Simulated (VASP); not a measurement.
**GaF: single point with PBE**

Crystal: GaF.

```
CELL_PARAMETERS angstrom
2.82871 0.00000 0.00000
0.00000 2.82871 0.00000
0.00000 0.00000 3.83619
ATOMIC_POSITIONS crystal
Ga 0.00000 0.00000 0.00000
F 0.50000 0.50000 0.50000
```

| Property | Result |
| --- | --- |
| Program | VASP 6.6.1 |
| Task | single point |
| Functional | PBE |
| Potentials or basis | VASP PAW PBE potentials, release 64 (Ga_d, F) |
| Cutoff | 600 eV |
| k mesh | 9 × 9 × 7 |
| Occupations | fermi-dirac, width 0.05 eV |
| Spin | no spin polarisation |

```
Pressure               : -1.9 GPa
Band gap on the k mesh : 0.12 eV (least direct gap 1.61 eV)
```

Stress tensor (GPa, compression positive):
```
  3.06   0.00   0.00
  0.00   3.06   0.00
  0.00   0.00 -11.68
```

Levels at points of the mesh, in eV from the valence-band top:
```csv
k point,band 7,band 8,band 9,band 10,band 11,band 12,band 13,band 14
"(0.00, 0.00, 0.00)",-6.78,-4.00,-2.24,-2.24,5.76,9.19,10.65,10.65
```

It took 35 s on 1 thread of Intel Xeon 8259CL (shared host), peak memory 0.17 GiB.

Caveat: an odd mesh through Γ misses points on the zone boundary, where band edges can lie.
